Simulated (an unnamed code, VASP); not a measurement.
Cu in VASP and in the unnamed code

File INCAR:

```
  PREC = Accurate
  ENCUT = 520
  EDIFF = 1E-6
  ISMEAR = 0
  SIGMA = 0.15
  LREAL = F
  LASPH = T
  NELM = 60
  ALGO = Normal
  ISIF = 2
  LWAVE = F
  LCHARG = F
  GGA = CA
  NBANDS = 12
```

The input KPOINTS:

```
regular mesh
0
Gamma
  22 22 22
```

POSCAR

```
Cu
1.0
   -1.4273957576      1.4273957576      1.3578500000
    1.4273957576     -1.4273957576      1.3578500000
    1.4273957576      1.4273957576     -1.3578500000
Cu
1
Direct
    0.0000000000      0.0000000000      0.0000000000
```

Input for the unnamed code:

```yaml
crystal:
  lattice:
    - [-1.4273957576, 1.4273957576, 1.35785]
    - [1.4273957576, -1.4273957576, 1.35785]
    - [1.4273957576, 1.4273957576, -1.35785]
  atoms:
    - { symbol: Cu, position: [0.0, 0.0, 0.0] }
basis:
  ecutwfc: 520.0
kpoints:
  mp_grid: { grid: [22, 22, 22] }
hamiltonian:
  xc: lda
  pseudopotentials: { kind: paw, paw: { folder: soft_1 } }
scf:
  occupations: { method: gaussian, width: 0.15 }
output:
  forces: true
  stress: true
  eigenvalues: true
```

Alike in both runs: task single point; functional LDA; k mesh 22 × 22 × 22; occupations gaussian, width 0.15 eV; no spin polarisation.

```csv
,VASP,unnamed code
version,VASP 6.6.1,unnamed code
potentials or method,"VASP PAW LDA potentials, release 64 (Cu), cutoff 520 eV","scalar-relativistic, plane waves, PAW"
valence electrons in the cell,11,19
```

The unnamed code gave:

```
gap on the k mesh at the Fermi level (eV)                     : none
pressure (GPa)                                                : -2.3
traceless stress, the component that is largest in VASP (GPa) : -0.19
```

Task: Which values does VASP return?

Result: gap on the k mesh at the Fermi level (eV): none; pressure (GPa): -1.4; traceless stress, the component that is largest in VASP (GPa): -0.20.

LDA's correlation is that of Perdew and Zunger in VASP and of Perdew and Wang (1992) in the unnamed code. A gap of «none» marks a metal or a gap that the smearing closes. VASP's potentials hold 11 valence electrons a cell and the unnamed code's 19, so a difference there can come from the potentials and not from the codes.

Run times:

|  | VASP | unnamed code |
| --- | --- | --- |
| wall time | not given | 3.4 s |
| run on | 1 core | 1 thread |
| processor | Intel Xeon 6975P-C (Granite Rapids) | AMD EPYC 9R45 (Zen 5) |
| launch command | `mpirun -np 1 vasp_std > vasp.out` | `dft run input.yaml --threads 1 --pin off --max-ram 2048MiB --backend cpu --events-out ev --progress --plain --runs-dir out` |

Each run was timed once on a shared host, so it is rough. A run may also have computed things that aren't shown. The unnamed code was a development build. These times show the scale of the cost.
